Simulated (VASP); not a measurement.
Set up this calculation in VASP 6.6.1, as the native input.

```yaml
Task: single point
Functional: r2SCAN
Potentials_or_basis: VASP PAW PBE potentials, release 64 (Si, O)
Cutoff: 660 eV
k_mesh: 6 × 6 × 6
Occupations: gaussian, width 0.01 eV
Spin: no spin polarisation
Dipole_correction: no
Further_INCAR_settings: ALGO = Normal; EDIFF = 1e-06; NBANDS = 34
```

The system is SiO2.

```
Si O
1.0
     5.01794    0.00000    0.00000
    -2.50897    4.34566    0.00000
     0.00000    0.00000    5.52325
Si O
3 6
Direct
  0.51919 0.51919 0.00000
  0.00000 0.48081 0.66667
  0.48081 0.00000 0.33333
  0.24798 0.41717 0.80200
  0.58283 0.83081 0.13534
  0.16919 0.75202 0.46867
  0.41717 0.24798 0.19800
  0.75202 0.16919 0.53133
  0.83081 0.58283 0.86466
```

This cell differs from its parent crystal: strain +2.0%.

These files were run (other wordings do the same):

POSCAR

```
SiO2
1.0
    5.0179359084      0.0000000000      0.0000000000
   -2.5089679542      4.3456599712      0.0000000000
    0.0000000000      0.0000000000      5.5232535207
Si O
3 6
Direct
    0.5191883662      0.5191883662      0.0000000000
    0.0000000000      0.4808116338      0.6666666667
    0.4808116338      0.0000000000      0.3333333333
    0.2479766210      0.4171699052      0.8020026013
    0.5828300948      0.8308067158      0.1353359347
    0.1691932842      0.7520233790      0.4686692680
    0.4171699052      0.2479766210      0.1979973987
    0.7520233790      0.1691932842      0.5313307320
    0.8308067158      0.5828300948      0.8646640653
```

INCAR.step1

```
SYSTEM = SiO2
PREC     = Accurate       ! precision mode
ENCUT    = 660            ! plane-wave cutoff, eV
ISMEAR   = 0              ! smearing method
SIGMA    = 0.01           ! smearing width, eV
LREAL    = .FALSE.        ! projectors in reciprocal space
LASPH    = .TRUE.         ! aspherical terms in the spheres
NELM     = 120            ! most SCF steps
NBANDS   = 34             ! bands
GGA      = PE             ! functional
ALGO     = Normal         ! electronic algorithm
EDIFF    = 1E-5           ! SCF threshold, eV
LWAVE    = .TRUE.         ! write WAVECAR
LCHARG   = .FALSE.        ! write CHGCAR
GGA_COMPAT= .FALSE.
```

INCAR.step2

```
SYSTEM = SiO2
PREC     = Accurate       ! precision mode
ENCUT    = 660            ! plane-wave cutoff, eV
EDIFF    = 1E-6           ! SCF threshold, eV
ISMEAR   = 0              ! smearing method
SIGMA    = 0.01           ! smearing width, eV
LREAL    = .FALSE.        ! projectors in reciprocal space
LASPH    = .TRUE.         ! aspherical terms in the spheres
NELM     = 120            ! most SCF steps
ALGO     = Normal         ! electronic algorithm
ISIF     = 2              ! what is computed and relaxed
LWAVE    = .FALSE.        ! write WAVECAR
LCHARG   = .TRUE.         ! write CHGCAR
METAGGA  = R2SCAN         ! meta-GGA
LMIXTAU  = .TRUE.       
LELF     = .TRUE.         ! ELF
LVHAR    = .TRUE.       
NBANDS   = 34             ! bands
ISTART   = 1            
GGA_COMPAT= .FALSE.
```

KPOINTS

```
Automatic mesh
0
G
  6 6 6
  0 0 0
```

Potentials or basis: VASP PAW PBE potentials, release 64 (Si, O).

Run with:

```bash
$ cat potpaw_PBE.64/Si/POTCAR potpaw_PBE.64/O/POTCAR > POTCAR
$ cp INCAR.step1 INCAR
$ mpirun -np 1 vasp_std > vasp.out
$ cp INCAR.step2 INCAR
$ mpirun -np 1 vasp_std > vasp.out
```

Results of the run:

```yaml
Pressure: -2.0 GPa
Largest_force: 0.016 eV/Å
Band_gap_on_the_k_mesh: 6.39 eV (least direct gap 6.76 eV)
```

Caveat: the cell differs from its parent crystal (strain +2.0%); the PAW data sets were made with another functional, which shifts forces and pressure a little.

Run time: 14 min on 1 thread of Oxide Virtual Turin-like Processor (shared host), peak memory 0.35 GiB.
